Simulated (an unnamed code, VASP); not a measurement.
## One calculation of GaP, two programs

```
Ga P
1.0
     0.01380    2.73283    2.70746
     2.73283    0.01380    2.70746
     2.74663    2.74663    0.00000
Ga P
1 1
Direct
  0.00072 0.00072 0.99928
  0.24928 0.24928 0.25072
```

Alike in both runs: task single point; functional PBEsol; k mesh 8 × 8 × 8; no spin polarisation.

```csv
,VASP,unnamed code
version,VASP 6.6.1,unnamed code
potentials or method,"VASP PAW PBE potentials, release 64 (Ga_d, P), cutoff 500 eV","scalar-relativistic, all-electron LAPW"
occupations,"gaussian, width 0.01 eV",fixed
```

```csv
,VASP,unnamed code,unnamed code less VASP
gap on the k mesh at the Fermi level (eV),1.41,1.41,0.000
least direct gap on the mesh (eV),1.72,1.72,-0.004
```

VASP's potentials were made for PBE, not for PBEsol. The unnamed code ran all-electron here, and VASP with PAW potentials.

How long it took:

|  | VASP | unnamed code |
| --- | --- | --- |
| wall time | not given | 13 s |
| run on | 1 core | 4 threads |
| processor | Intel Xeon Platinum 8488C (Sapphire Rapids) | Arm Neoverse V1 |
| launch command | `mpirun -np 1 vasp_std > vasp.out` | `dft run input.yaml --threads 4 --pin off --max-ram 10240MiB --backend cpu --events-out ev --progress --plain --runs-dir out` |

Each time is that of a single run on a host shared with other jobs, which can slow it. A run may also have computed things that aren't shown. The unnamed code was a development build.
